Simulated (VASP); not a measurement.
SnS2:

```
Sn S
1.0
     3.66863    0.00000    0.00000
    -1.83431    3.17712    0.00000
     0.00000    0.00000    5.80963
Sn S
1 2
Direct
  0.00000 0.00000 0.00000
  0.33333 0.66667 0.25447
  0.66667 0.33333 0.74553
```

Base run:

- Program: VASP 6.6.1
- Functional: PBE
- Dispersion: D3(BJ)
- Potentials or basis: VASP PAW PBE potentials, release 64 (Sn_d, S)
- Cutoff: 500 eV
- k mesh: 6 × 6 × 4
- Occupations: gaussian, width 0.02 eV
- Spin: no spin polarisation

Its results: band gap on the k mesh 1.34 eV (least direct gap 1.74 eV); pressure -0.1 GPa; largest force 0.010 eV/Å.

Question: The run is repeated on the same cell with these changes: k mesh from 6 × 6 × 4 to 9 × 9 × 6. What comes out?

Answer: Band gap on the k mesh 1.25 eV (least direct gap 1.74 eV); pressure -0.1 GPa; largest force 0.005 eV/Å.

Caveats: spin-orbit coupling is left out, which moves the levels of the heavy elements.

A k mesh can miss the band edges.

Run times: of two timed runs behind this (PBE+D3(BJ) single point; inputs of 3 atoms), the shorter took 21 s of wall time and the longer 48 s, on one MPI rank of AMD EPYC 7R13 (Zen 3). Launch command: `mpirun -np 1 vasp_std > vasp.out`. The hosts were shared, so the times are rough.
